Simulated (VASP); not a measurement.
# BaNa2V2CoO8 (P-3m1) in VASP: single point with PBE

Aim: the single point of BaNa2V2CoO8 with PBE.

Program: VASP 6.6.1. These are calculated values, not measurements. Logs are shortened: lines on timing, memory, paths and dates and some standing lists are left out, and cuts for length are marked.

### 1 The cell of the first run

It takes space group P-3m1 (No. 164, trigonal). The conventional cell has a = 5.549 Å, b = 5.549 Å, c = 7.074 Å, α = 90.00°, β = 90.00°, γ = 120.00°. Na (site symmetry 3m) has 10 O at 2.35 to 2.92 Å and 1 V at 3.04 Å within 3.1 Å. Ba (site symmetry -3m) has 12 O at 2.78 to 3.20 Å and 2 Co at 3.54 Å and 6 V at 3.61 Å within 3.7 Å. Within 2.2 Å of V (site symmetry 3m) lie 4 O at 1.68 to 1.69 Å. Within 2.7 Å of Co (site symmetry -3m) lie 6 O at 2.07 Å. O (site symmetry 3m) has 1 V at 1.68 Å within 2.2 Å. O (site symmetry m) has 1 V at 1.69 Å and 1 Co at 2.07 Å within 2.2 Å.

### 2 Single point, PBE, collinear spin, ferrimagnetic start

The input, INCAR:

```
SYSTEM = BaNa2V2CoO8
PREC     = Accurate       ! precision mode
ENCUT    = 600            ! plane-wave cutoff, eV
EDIFF    = 1E-6           ! SCF threshold, eV
ISMEAR   = -1             ! smearing method
SIGMA    = 0.05           ! smearing width, eV
LREAL    = .FALSE.        ! projectors in reciprocal space
LASPH    = .TRUE.         ! aspherical terms in the spheres
NELM     = 200            ! most SCF steps
ALGO     = Normal         ! electronic algorithm
ISIF     = 2              ! what is computed and relaxed
LWAVE    = .FALSE.        ! write WAVECAR
LCHARG   = .FALSE.        ! write CHGCAR
ISPIN    = 2              ! spin polarisation
MAGMOM   = 0 0 0 2 2 -3 0 0 0 0 0 0 0 0 ! initial moments
LORBIT   = 11             ! projections on sites
LMAXMIX  = 4              ! l up to which the mixer works
GGA      = PE             ! functional
NBANDS   = 70             ! bands
GGA_COMPAT= .FALSE.      
KPAR     = 4
```

The input, KPOINTS:

```
Automatic mesh
0
G
  5 5 4
  0 0 0
```

The input, POSCAR:

```
BaNa2V2CoO8
1.0
    5.5489000000      0.0000000000      0.0000000000
   -2.7744500000      4.8054883600      0.0000000000
    0.0000000000      0.0000000000      7.0741000000
Na Ba V Co O
2 1 2 1 8
Direct
    0.6666666700      0.3333333300      0.6659000000
    0.3333333300      0.6666666700      0.3341000000
    0.0000000000      0.0000000000      0.0000000000
    0.3333333300      0.6666666700      0.7642000000
    0.6666666700      0.3333333300      0.2358000000
    0.0000000000      0.0000000000      0.5000000000
    0.6666666700      0.3333333300      0.9981000000
    0.3333333300      0.6666666700      0.0019000000
    0.3380000000      0.1690000000      0.3193000000
    0.8310000000      0.1690000000      0.3193000000
    0.8310000000      0.6620000000      0.3193000000
    0.1690000000      0.3380000000      0.6807000000
    0.1690000000      0.8310000000      0.6807000000
    0.6620000000      0.8310000000      0.6807000000
```

Potentials or basis: VASP PAW PBE potentials, release 64 (Na_pv, Ba_sv, V_sv, Co, O).

The run is started by

```bash
$ cat potpaw_PBE.64/Na_pv/POTCAR potpaw_PBE.64/Ba_sv/POTCAR potpaw_PBE.64/V_sv/POTCAR potpaw_PBE.64/Co/POTCAR potpaw_PBE.64/O/POTCAR > POTCAR
$ mpirun -np 4 vasp_std > vasp.out
```

OUTCAR:

```text
SYSTEM = BaNa2V2CoO8
   PREC = Accurate
   ENCUT = 600
   EDIFF = 1E-6
   ISMEAR = -1
   LREAL = .FALSE.
   LASPH = .TRUE.
   NELM = 200
   ISIF = 2
   ISPIN = 2
   LORBIT = 11
   GGA = PE

 ion  position               nearest neighbor table
   1  0.667  0.333  0.666-   7 2.35
   2  0.333  0.667  0.334-   8 2.35
   3  0.000  0.000  0.000-  11 2.78  12 2.78  10 2.78  13 2.78   9 2.78  14 2.78   7 3.20   8 3.20
                             8 3.20   7 3.20   7 3.20   8 3.20   6 3.54   6 3.54   4 3.61   5 3.61
   4  0.333  0.667  0.764-   8 1.68  13 1.69  12 1.69  14 1.69   3 3.61   3 3.61   3 3.61
   5  0.667  0.333  0.236-   7 1.68  10 1.69  11 1.69   9 1.69   3 3.61   3 3.61   3 3.61
   6  0.000  0.000  0.500-  11 2.07  12 2.07  10 2.07  13 2.07   9 2.07  14 2.07   3 3.54   3 3.54

   7  0.667  0.333  0.998-   5 1.68   1 2.35   3 3.20   3 3.20   3 3.20
   8  0.333  0.667  0.002-   4 1.68   2 2.35   3 3.20   3 3.20   3 3.20
   9  0.338  0.169  0.319-   5 1.69   6 2.07   3 2.78
  10  0.831  0.169  0.319-   5 1.69   6 2.07   3 2.78
  11  0.831  0.662  0.319-   5 1.69   6 2.07   3 2.78
  12  0.169  0.338  0.681-   4 1.69   6 2.07   3 2.78
  13  0.169  0.831  0.681-   4 1.69   6 2.07   3 2.78
  14  0.662  0.831  0.681-   4 1.69   6 2.07   3 2.78

  LATTYP: Found a hexagonal cell.
 ALAT       =     5.5489000000
 C/A-ratio  =     1.2748652886

  Lattice vectors:

 A1 = (   5.5489000000,   0.0000000000,   0.0000000000)
 A2 = (  -2.7744500000,   4.8054883600,   0.0000000000)
 A3 = (   0.0000000000,   0.0000000000,   7.0741000000)

Analysis of symmetry for initial positions (statically):
=====================================================================
 Subroutine PRICEL returns:
 Original cell was already a primitive cell.

 Routine SETGRP: Setting up the symmetry group for a
 hexagonal supercell.

 Subroutine GETGRP returns: Found 12 space group operations
 (whereof 12 operations were pure point group operations)
 out of a pool of 24 trial point group operations.

The static configuration has the point symmetry D_3d.

Analysis of symmetry for dynamics (positions and initial velocities):
=====================================================================
 Subroutine PRICEL returns:
 Original cell was already a primitive cell.

 Routine SETGRP: Setting up the symmetry group for a
 hexagonal supercell.

 Subroutine GETGRP returns: Found 12 space group operations
 (whereof 12 operations were pure point group operations)
 out of a pool of 24 trial point group operations.

The dynamic configuration has the point symmetry D_3d.

Analysis of structural, dynamic, and magnetic symmetry:
=====================================================================
 Subroutine PRICEL returns:
 Original cell was already a primitive cell.

 Routine SETGRP: Setting up the symmetry group for a
 hexagonal supercell.

 Subroutine GETGRP returns: Found 12 space group operations
 (whereof 12 operations were pure point group operations)
 out of a pool of 24 trial point group operations.

The overall configuration has the point symmetry D_3d.

 Subroutine INISYM returns: Found 12 space group operations
 (whereof 12 operations are pure point group operations),
 and found     1 'primitive' translations

----------------------------------------------------------------------------------------

                                     Primitive cell

  volume of cell :     188.6321

  direct lattice vectors                    reciprocal lattice vectors
     5.548900000  0.000000000  0.000000000     0.180215899  0.104047698  0.000000000
    -2.774450000  4.805488360  0.000000000     0.000000000  0.208095395  0.000000000
     0.000000000  0.000000000  7.074100000     0.000000000  0.000000000  0.141360738

  length of vectors
[... 96 lines left out ...]
   ENCUT  =  600.0 eV  44.10 Ry    6.64 a.u.  11.08 11.08 14.13*2*pi/ulx,y,z
   NELM   =    200;   NELMIN=  2; NELMDL= -5     # of ELM steps
   EDIFF  = 0.1E-05   stopping-criterion for ELM
   LREAL  =      F    real-space projection
   EDIFFG = 0.1E-04   stopping-criterion for IOM
   NSW    =      0    number of steps for IOM
   IBRION =     -1    ionic relax: 0-MD 1-quasi-New 2-CG
   NFREE  =      0    steps in history (QN), initial steepest desc. (CG)
   ISIF   =      2    stress and relaxation
   ISYM   =      2    0-nonsym 1-usesym 2-fastsym
   POTIM  = 0.5000    time-step for ionic-motion
   TEBEG  =    0.0;   TEEND  =   0.0 temperature during run
   PSTRESS=    0.0 pullay stress
   NELECT =     107.0000    total number of electrons
   NUPDOWN=      -1.0000    fix difference up-down
   EMIN   =  10.00;   EMAX   =-10.00  energy-range for DOS
   EFERMI =   0.00;   METHOD = LEGACY
   ISMEAR =    -1;   SIGMA  =   0.05  broadening in eV -4-tet -1-fermi 0-gaus
   EFERMI_NEDOS =   21; number of points for ismear=-14 and -15
   IALGO  =     38    algorithm
   IMIX   =      4    mixing-type and parameters
     AMIX     =   0.40;   BMIX     =  1.00
     AMIX_MAG =   1.60;   BMIX_MAG =  1.00
  volume/ion in A,a.u.               =      13.47        90.93
  Fermi-wavevector in a.u.,A,eV,Ry     =   1.355182  2.560922 24.987339  1.836518
  Thomas-Fermi vector in A             =   2.482291
   LORBIT       =     11    0 simple, 1 ext, 2 COOP (PROOUT), +10 PAW based schemes
   GGA     = PE    functional components
   LHFCALC =     F    Hartree Fock is set to
   AEXX    =    0.0000 exact exchange contribution
   IVDW    =     0    specifies the selected vdW correction
   LEPSILON=     F    determine dielectric tensor
   LRPA    =     F    only Hartree local field effects (RPA)
 spin polarized calculation
  energy-cutoff  :      600.00
  volume of cell :      188.63
 maximum number of plane-waves:      6312
 NGX is ok and might be reduce to    48
   NGX = 23   NGY = 23   NGZ = 29

 number of electron     107.0000000 magnetization       1.0000000

 number of electron     106.9999988 magnetization      -3.0000121

 Free energy of the ion-electron system (eV)
  ---------------------------------------------------
  ext. energy  EPLUGINS =         0.00000000
  ---------------------------------------------------
  free energy    TOTEN  =      -100.22502032 eV

  energy without entropy =     -100.18023867  energy(sigma->0) =     -100.20262950

 E-fermi :   3.4698     XC(G=0):  -9.9879

 val. band max:        3.4514275180   @ k =   0.4000   0.2000   0.0000
 cond. band min:       3.4756886826   @ k =   0.4000   0.2000   0.2500
 fundamental gap:      0.0242611646
 Fermi energy:         3.4698434252

 spin component 1

 k-point     1 :       0.0000    0.0000    0.0000
  band No.  band energies     occupation
      1     -61.5503      1.00000
      2     -61.5503      1.00000
      3     -35.5999      1.00000
      4     -35.5999      1.00000
      5     -35.5996      1.00000
      6     -35.5996      1.00000
[... 1145 lines left out ...]
     64       7.6970      0.00000
     65       7.7975      0.00000
 Fermi energy:         3.4698434252

 spin component 2

 k-point     1 :       0.0000    0.0000    0.0000
  band No.  band energies     occupation
      1     -61.5938      1.00000
      2     -61.5938      1.00000
      3     -35.6520      1.00000
      4     -35.6520      1.00000
      5     -35.6518      1.00000
      6     -35.6518      1.00000
[... 1145 lines left out ...]
     64       7.4861      0.00000
     65       7.5693      0.00000
 [bands above 65 left out]

------------------------ aborting loop because EDIFF is reached ----------------------------------------

  FORCE on cell =-STRESS in cart. coord.  units (eV):
  Direction    XX          YY          ZZ          XY          YZ          ZX
  --------------------------------------------------------------------------------------
  -------------------------------------------------------------------------------------
  Total        8.4512743      8.4512742      6.2030626      0.0000000      0.0000000      0.0000000
  in kB       71.7822646     71.7822645     52.6867151      0.0000000      0.0000000      0.0000000
  external PRESSURE =      65.4170814 kB  Pullay stress =       0.0000000 kB

 VOLUME and BASIS-vectors are now :
 -----------------------------------------------------------------------------
  energy-cutoff  :      600.00
  volume of cell :      188.63
      direct lattice vectors                 reciprocal lattice vectors
     5.548900000  0.000000000  0.000000000     0.180215899  0.104047698  0.000000000
    -2.774450000  4.805488360  0.000000000     0.000000000  0.208095395  0.000000000
     0.000000000  0.000000000  7.074100000     0.000000000  0.000000000  0.141360738

 POSITION                                       TOTAL-FORCE (eV/Angst)
 -----------------------------------------------------------------------------------
      2.77445      1.60183      4.71064         0.000000      0.000000      0.057251
     -0.00000      3.20366      2.36346         0.000000      0.000000     -0.057251
      0.00000      0.00000      0.00000        -0.000000      0.000000      0.000000
     -0.00000      3.20366      5.40603         0.000000      0.000000      0.967090
      2.77445      1.60183      1.66807        -0.000000      0.000000     -0.967090
      0.00000      0.00000      3.53705         0.000000      0.000000      0.000000
      2.77445      1.60183      7.06066        -0.000000      0.000000     -1.222132
     -0.00000      3.20366      0.01344         0.000000      0.000000      1.222132
      1.40665      0.81213      2.25876        -1.402099     -0.809502      0.849490
      4.14225      0.81213      2.25876         1.402099     -0.809502      0.849490
      2.77445      3.18123      2.25876        -0.000000      1.619005      0.849490
     -0.00000      1.62426      4.81534         0.000000     -1.619005     -0.849490
     -1.36780      3.99336      4.81534        -1.402099      0.809502     -0.849490
      1.36780      3.99336      4.81534         1.402099      0.809502     -0.849490
 -----------------------------------------------------------------------------------
    total drift:                                0.000000      0.000000      0.000000

  FREE ENERGIE OF THE ION-ELECTRON SYSTEM (eV)
  ---------------------------------------------------
  free  energy   TOTEN  =      -100.2250203198 eV

  energy  without entropy=     -100.1802386733  energy(sigma->0) =     -100.20262950

 total charge

# of ion       s       p       d       tot
------------------------------------------
    1        0.034   5.974   0.000   6.009
    2        0.034   5.974   0.000   6.009
    3        1.994   5.636   0.240   7.870
    4        2.441   6.512   3.448  12.400
    5        2.441   6.512   3.448  12.400
    6        0.296   0.388   7.086   7.770
    7        1.577   3.428   0.000   5.004
    8        1.577   3.428   0.000   5.004
    9        1.571   3.471   0.000   5.042
   10        1.571   3.471   0.000   5.042
   11        1.571   3.471   0.000   5.042
   12        1.571   3.471   0.000   5.042
   13        1.571   3.471   0.000   5.042
   14        1.571   3.471   0.000   5.042
--------------------------------------------------
tot         19.819  58.676  14.221  92.716

 magnetization (x)

# of ion       s       p       d       tot
------------------------------------------
    1        0.000   0.000   0.000   0.000
    2        0.000   0.000   0.000   0.000
    3        0.000  -0.000  -0.000  -0.001
    4       -0.008  -0.001  -0.042  -0.051
    5       -0.008  -0.001  -0.042  -0.051
    6       -0.008  -0.008  -2.543  -2.558
    7        0.000   0.001   0.000   0.001
    8        0.000   0.001   0.000   0.001
    9       -0.007  -0.045   0.000  -0.052
   10       -0.007  -0.045   0.000  -0.052
   11       -0.007  -0.045   0.000  -0.052
   12       -0.007  -0.045   0.000  -0.052
   13       -0.007  -0.045   0.000  -0.052
   14       -0.007  -0.045   0.000  -0.052
--------------------------------------------------
tot         -0.062  -0.278  -2.627  -2.966
```

It took 6 min on 4 MPI ranks of Intel Xeon Platinum 8259CL at 2.50GHz (Skylake/Cascade Lake), shared host; peak memory 0.76 GiB.

Results:

```
Free energy                                           : -100.2250 eV
Pressure                                              : 6.5 GPa
Largest force                                         : 1.828 eV/Å
Band gap on the k mesh                                : zero (filled and empty bands overlap)
Net moment                                            : -3.00 μB per cell
Site moments                                          : Na +0.00; Ba -0.00; V -0.05; Co -2.56; O +0.00, -0.05 (each value once) μB
Valence electrons inside the program's atomic spheres : Na 6.01; Ba 7.87; V 12.40; Co 7.77; O 5.00, 5.04 (each value once)
```

Forces on the atoms (eV/Å):
```
Na   0.000  0.000  0.057
Na   0.000  0.000 -0.057
Ba   0.000  0.000  0.000
V    0.000  0.000  0.967
V    0.000  0.000 -0.967
Co   0.000  0.000  0.000
O    0.000  0.000 -1.222
O    0.000  0.000  1.222
O   -1.402 -0.810  0.849
O    1.402 -0.810  0.849
O    0.000  1.619  0.849
O    0.000 -1.619 -0.849
O   -1.402  0.810 -0.849
O    1.402  0.810 -0.849
```

Stress tensor (GPa, compression positive):
```
7.18 0.00 0.00
0.00 7.18 0.00
0.00 0.00 5.27
```

Caveat: the cell stands under pressure; spin-orbit coupling is left out, which moves the levels of the heavy elements; a cell with one magnetic atom can't hold antiferromagnetic order, which such compounds often take; semilocal functionals often make such compounds metallic where correlation or magnetic order opens a gap, which also shifts bond lengths; forces of over 1 eV/Å act on the atoms, so gaps and moduli don't describe the material at rest.

The gap in the log of VASP goes by the Fermi energy; the results here count the filled bands.